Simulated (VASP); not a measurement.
# Al3BP4 (Pm-3m) in VASP: a series of runs, part 2 of 2

VASP 6.6.1. Earlier steps stand in the parts before.

## Step 4: Relaxation of cell and atoms, PBE

This run uses another cell than the first one, of 17.27 Å³/atom.

INCAR

```
SYSTEM = Al3BP4
  ALGO = Normal
  EDIFF = 1E-7
  EDIFFG = -0.08
  ENCUT = 500
  GGA = PE
  GGA_COMPAT = .FALSE.
  IBRION = 2
  ISIF = 3
  ISMEAR = 0
  LASPH = .TRUE.
  LCHARG = .FALSE.
  LREAL = .FALSE.
  LWAVE = .FALSE.
  NELM = 120
  NELMIN = 4
  NSW = 36
  PREC = Accurate
  SIGMA = 0.2
```

KPOINTS

```
k-points
0
G
  3 3 3
  0 0 0
```

POSCAR

```
Al3BP4
1.0
    5.1700803200      0.0000000000      0.0000000000
    0.0000000000      5.1700803200      0.0000000000
    0.0000000000      0.0000000000      5.1700803200
Al B P
3 1 4
Direct
    0.0000000000      0.5000000000      0.5000000000
    0.5000000000      0.0000000000      0.5000000000
    0.5000000000      0.5000000000      0.0000000000
    0.0000000000      0.0000000000      0.0000000000
    0.5000000000      0.0000000000      0.0000000000
    0.0000000000      0.5000000000      0.0000000000
    0.0000000000      0.0000000000      0.5000000000
    0.5000000000      0.5000000000      0.5000000000
```

Potentials or basis: VASP PAW PBE potentials, release 64 (Al, B, P).

Run with:

```bash
$ cat potpaw_PBE.64/Al/POTCAR potpaw_PBE.64/B/POTCAR potpaw_PBE.64/P/POTCAR > POTCAR
$ mpirun -np 1 vasp_std > vasp.out
```

OUTCAR:

```text
SYSTEM = Al3BP4
   EDIFF = 1E-7
   EDIFFG = -0.08
   ENCUT = 500
   GGA = PE
   IBRION = 2
   ISIF = 3
   ISMEAR = 0
   LASPH = .TRUE.
   LREAL = .FALSE.
   NELM = 120
   NELMIN = 4
   NSW = 36
   PREC = Accurate

 ion  position               nearest neighbor table
   1  0.000  0.500  0.500-   6 2.59   7 2.59   8 2.59   6 2.59   7 2.59   8 2.59
   2  0.500  0.000  0.500-   5 2.59   7 2.59   8 2.59   5 2.59   8 2.59   7 2.59
   3  0.500  0.500  0.000-   5 2.59   6 2.59   8 2.59   8 2.59   5 2.59   6 2.59
   4  0.000  0.000  0.000-
   5  0.500  0.000  0.000-   2 2.59   3 2.59   2 2.59   3 2.59
   6  0.000  0.500  0.000-   1 2.59   3 2.59   1 2.59   3 2.59
   7  0.000  0.000  0.500-   1 2.59   2 2.59   1 2.59   2 2.59
   8  0.500  0.500  0.500-   1 2.59   2 2.59   3 2.59   3 2.59   2 2.59   1 2.59

  LATTYP: Found a simple cubic cell.
 ALAT       =     5.1700803200

[... 180 lines left out ...]
  -------------------------------------------------------------------------------------
  Total       -9.4669084     -9.4669084     -9.4669084     -0.0000000     -0.0000000      0.0000000
  in kB     -109.7556506   -109.7556506   -109.7556506     -0.0000000     -0.0000000      0.0000000
  external PRESSURE =    -109.7556506 kB  Pullay stress =       0.0000000 kB
[... 71 lines left out ...]
--------------------------------------- Ionic step        3  -------------------------------------------

 number of electron      32.0000002 magnetization

 Free energy of the ion-electron system (eV)
  ---------------------------------------------------
  ext. energy  EPLUGINS =         0.00000000
  ---------------------------------------------------
  free energy    TOTEN  =       -38.78804592 eV

  energy without entropy =      -38.70368911  energy(sigma->0) =      -38.74586752

 E-fermi :   7.7366     XC(G=0): -10.6161

 val. band max:        7.3561425130   @ k =   0.3333   0.3333   0.3333
 cond. band min:       7.7461589156   @ k =   0.0000   0.0000   0.0000
 fundamental gap:      0.3900164026
 Fermi energy:         7.7365885005

 k-point     1 :       0.0000    0.0000    0.0000
  band No.  band energies     occupation
      1      -6.0716      2.00000
      2      -2.3915      2.00000
      3      -2.1488      2.00000
      4      -2.1488      2.00000
      5       1.1712      2.00000
      6       1.1712      2.00000
[... 120 lines left out ...]
  FREE ENERGIE OF THE ION-ELECTRON SYSTEM (eV)
  ---------------------------------------------------
  free  energy   TOTEN  =       -38.7880459206 eV

  energy  without entropy=      -38.7036891126  energy(sigma->0) =      -38.74586752

 reached required accuracy - stopping structural energy minimisation
```

OSZICAR:

```text
N       E                     dE             d eps       ncg     rms          rms(c)
DAV:   1     0.853283950088E+02    0.85328E+02   -0.12533E+04   168   0.125E+03
DAV:   2    -0.308426291354E+02   -0.11617E+03   -0.11258E+03   220   0.177E+02
DAV:   3    -0.384153270892E+02   -0.75727E+01   -0.70008E+01   216   0.423E+01
[... 33 lines left out ...]
DAV:   6    -0.387880502505E+02    0.13878E-03   -0.10225E-04   173   0.561E-02    0.338E-02
DAV:   7    -0.387880459902E+02    0.42604E-05   -0.10364E-05   206   0.168E-02    0.118E-02
DAV:   8    -0.387880457537E+02    0.23643E-06   -0.83053E-07   173   0.546E-03    0.453E-03
DAV:   9    -0.387880458559E+02   -0.10221E-06   -0.12691E-07    84   0.184E-03    0.120E-03
DAV:  10    -0.387880459206E+02   -0.64656E-07   -0.29797E-08    84   0.105E-03
   3 F= -.38788046E+02 E0= -.38745868E+02  d E =-.667479E+00
```

CONTCAR:

```text
Al3BP4
   1.00000000000000
     4.9442777620594693    0.0000000000000000    0.0000000000000000
    -0.0000000000000000    4.9442777620594693    0.0000000000000000
    -0.0000000000000000   -0.0000000000000000    4.9442777620594693
  Al              B               P
     3     1     4
Direct
     0.0000000000000000    0.5000000000000000    0.5000000000000000
     0.5000000000000000    0.0000000000000000    0.5000000000000000
     0.5000000000000000    0.5000000000000000    0.0000000000000000
     0.0000000000000000    0.0000000000000000    0.0000000000000000
     0.5000000000000000    0.0000000000000000    0.0000000000000000
     0.0000000000000000    0.5000000000000000    0.0000000000000000
     0.0000000000000000    0.0000000000000000    0.5000000000000000
     0.5000000000000000    0.5000000000000000    0.5000000000000000

  0.00000000E+00  0.00000000E+00  0.00000000E+00
  0.00000000E+00  0.00000000E+00  0.00000000E+00
  0.00000000E+00  0.00000000E+00  0.00000000E+00
  0.00000000E+00  0.00000000E+00  0.00000000E+00
  0.00000000E+00  0.00000000E+00  0.00000000E+00
  0.00000000E+00  0.00000000E+00  0.00000000E+00
  0.00000000E+00  0.00000000E+00  0.00000000E+00
  0.00000000E+00  0.00000000E+00  0.00000000E+00
```

Run time: 43 s. Hardware: 1 thread of Intel Xeon 8481C, shared host; peak memory 0.24 GiB.

Results:

```yaml
Free_energy: -38.7880 eV
Relaxed_volume: 15.11 Å³/atom
Relaxed_cell: a = 4.944 Å, b = 4.944 Å, c = 4.944 Å, α = 90.00°, β = 90.00°, γ = 90.00°
Space_group_after_relaxing_to_0.1_Å: Pm-3m (No. 221)
Energy_gained_by_relaxing: 83.4 meV/atom
Ionic_steps: 3
Pressure_after_relaxing: 0.0 GPa
Band_gap_on_the_k_mesh: zero (bands 16 and 17 overlap by 1.17 eV)
```

Step by step:
| step | energy change (eV) | largest force (eV/Å) | pressure (GPa) | volume (Å³) |
| --- | --- | --- | --- | --- |
| 1 | 0.0000 | 0.0000 | -10.98 | 138.19 |
| 2 | -0.5900 | 0.0000 | 5.11 | 115.85 |
| 3 | -0.6675 | 0.0000 | 0.03 | 120.87 |

Final structure:
```
Al B P
1.0
     4.94428    0.00000    0.00000
     0.00000    4.94428    0.00000
     0.00000    0.00000    4.94428
Al B P
3 1 4
Cartesian
  0.0000 2.4721 2.4721
  2.4721 0.0000 2.4721
  2.4721 2.4721 0.0000
  0.0000 0.0000 0.0000
  2.4721 0.0000 0.0000
  0.0000 2.4721 0.0000
  0.0000 0.0000 2.4721
  2.4721 2.4721 2.4721
```

Caveat: the k points lie up to 0.42 Å⁻¹ apart in the final cell, too coarse for converged energies and pressures of a metal.

## Step 5: Overview

```tsv
task	cell	gap on the mesh (eV)	pressure (GPa)	relaxed volume (Å³/atom)
single point	a = 4.949 Å, 8 atoms, atomic positions A	none	-0.4	-
relaxation of cell and atoms	relaxed from a = 5.175 Å, 8 atoms, atomic positions A	none	0.0	15.09
relaxation of cell and atoms	relaxed from a = 5.170 Å, 8 atoms, atomic positions B	none	0.0	15.11
```

Alike in all rows: level PBE; potentials or basis VASP PAW PBE potentials, release 64 (Al, B, P); no spin polarisation; k mesh 3 × 3 × 3; cutoff (eV) 500; smearing gaussian 0.2 eV.

Caveats: all runs use coarse meshes; semilocal functionals underestimate gaps, and a narrow one can read as zero (at least some runs).

Total energies depend on the potentials used, so only differences within one code and one set of settings carry meaning.

The gap in the log of VASP goes by the Fermi energy; the results here count the filled bands.